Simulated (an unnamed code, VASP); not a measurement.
## Two plane-wave programs on Ru

```
Ru
1.0
     2.70580    0.00000    0.00000
    -1.35290    2.34329    0.00000
     0.00000    0.00000    4.28190
Ru
2
Direct
  0.33333 0.66667 0.25000
  0.66667 0.33333 0.75000
```

Alike in both runs: task single point; functional PBE; k mesh 9 × 9 × 4; occupations gaussian, width 0.1 eV; no spin polarisation.

|  | VASP | unnamed code |
| --- | --- | --- |
| version | VASP 6.6.1 | unnamed code |
| potentials or method | VASP PAW PBE potentials, release 64 (Ru_pv) | scalar-relativistic, plane waves |
| plane-wave cutoff (eV) | 520 | 1143 |
| valence electrons in the cell | 28 | 32 |

The unnamed code gave:

```
gap on the k mesh at the Fermi level (eV)                     : none
pressure (GPa)                                                : 4.6
traceless stress, the component that is largest in VASP (GPa) : -1.69
```

Q: Estimate VASP's values.

A: gap on the k mesh at the Fermi level (eV): none; pressure (GPa): 4.6; traceless stress, the component that is largest in VASP (GPa): -1.65.

A gap of «none» marks a metal or a gap that the smearing closes. VASP's potentials hold 28 valence electrons a cell and the unnamed code's 32, so a difference there can come from the potentials and not from the codes.

The k mesh is coarse, so the values compare programs but aren't converged.

How long it took:

- unnamed code: 3.4 s of wall time on 1 thread of an Intel Xeon at 2.7 GHz, started by `dft run input.yaml --threads 1 --pin off --max-ram 3072MiB --backend cpu --events-out ev --progress --plain --runs-dir out`.

Each time is that of a single run on a host shared with other jobs, which can slow it. A run may also have computed things that aren't shown. The unnamed code was a development build.
